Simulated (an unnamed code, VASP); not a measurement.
## One calculation of GaAs, two programs

```
CELL_PARAMETERS angstrom
0.05654 2.85512 2.85512
2.85512 0.05654 2.85512
2.85512 2.85512 0.05654
ATOMIC_POSITIONS crystal
Ga 0.00000 0.00000 0.00000
As 0.75000 0.75000 0.75000
```

Change from the starting cell: equal xy, yz and zx shear strains of +2 %, crystal datasets.

Alike in both runs: task electric field gradients; functional PBE; k mesh 11 × 11 × 11; occupations fermi-dirac, width 0.05 eV; no spin polarisation.

|  | VASP | unnamed code |
| --- | --- | --- |
| version | VASP 6.6.1 | unnamed code |
| potentials or method | VASP PAW PBE potentials, release 64 (Ga_d, As), cutoff 400 eV | all-electron PAW with datasets made for the crystal, scalar-relativistic |

VASP gave:

```
rms of the force components (eV/Å)                   : 0.142
size of Vzz on the site where it differs most (V/Å²) : 17.0
```

**Question.** What did the unnamed code give for the same quantities?

**Answer.** rms of the force components (eV/Å): 0.140; size of Vzz on the site where it differs most (V/Å²): 16.6.

Atom by atom the forces differ by 0.002 eV/Å (rms over components). The unnamed code ran all-electron here, and VASP with PAW potentials.

Cost of the runs:

|  | VASP | unnamed code |
| --- | --- | --- |
| wall time | not given | 14 s |
| run on | 1 core | 1 thread |
| processor | Intel Xeon Platinum 8559C (Emerald Rapids) | Intel Xeon 6975P-C (Granite Rapids) |
| launch command | `mpirun -np 1 vasp_std > vasp.out` | `dft run input.yaml --threads 1 --pin off --max-ram 3072MiB --backend cpu --events-out ev --progress --plain --runs-dir out` |

Each run was timed once on a shared host, so it is rough. A time includes anything else that the run computed. The unnamed code was a development build.
